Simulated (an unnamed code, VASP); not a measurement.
## One calculation of O, two programs

```
CELL_PARAMETERS angstrom
12.00000 0.00000 0.00000
0.00000 12.30000 0.00000
0.00000 0.00000 12.60000
ATOMIC_POSITIONS crystal
O 0.50000 0.50000 0.45139
O 0.50000 0.50000 0.54861
```

Alike in both runs: functional BLYP; k mesh 1 × 1 × 1; occupations fermi-dirac, width 0.01 eV; collinear spin.

The unnamed code relaxed the structure, and its values are those at the end. VASP's run is a single point on that final structure, the one shown.

|  | VASP | unnamed code |
| --- | --- | --- |
| version | VASP 6.6.1 | unnamed code |
| potentials or method | VASP PAW PBE potentials, release 64 (O_h) | plane waves (420 eV) with PAW, scalar-relativistic |
| plane-wave cutoff (eV) | 1000 | 420 |
| valence electrons in the cell | 12 | 12 |

The unnamed code gave:

* rms of the force components (eV/Å): 0.001
* net moment per atom (μB): 1.00
* size of the moment on the site where the two differ most (μB): 0.57

What did VASP give for the same quantities?

rms of the force components (eV/Å): 0.193; net moment per atom (μB): 1.00; size of the moment on the site where the two differ most (μB): 0.63.

VASP's potentials were made for PBE, not for BLYP. Site moments also hang on the region over which each program counts them. One of these differences is far larger than is usual between the two programs; its cause wasn't traced. The unnamed code's warnings: end state compared.
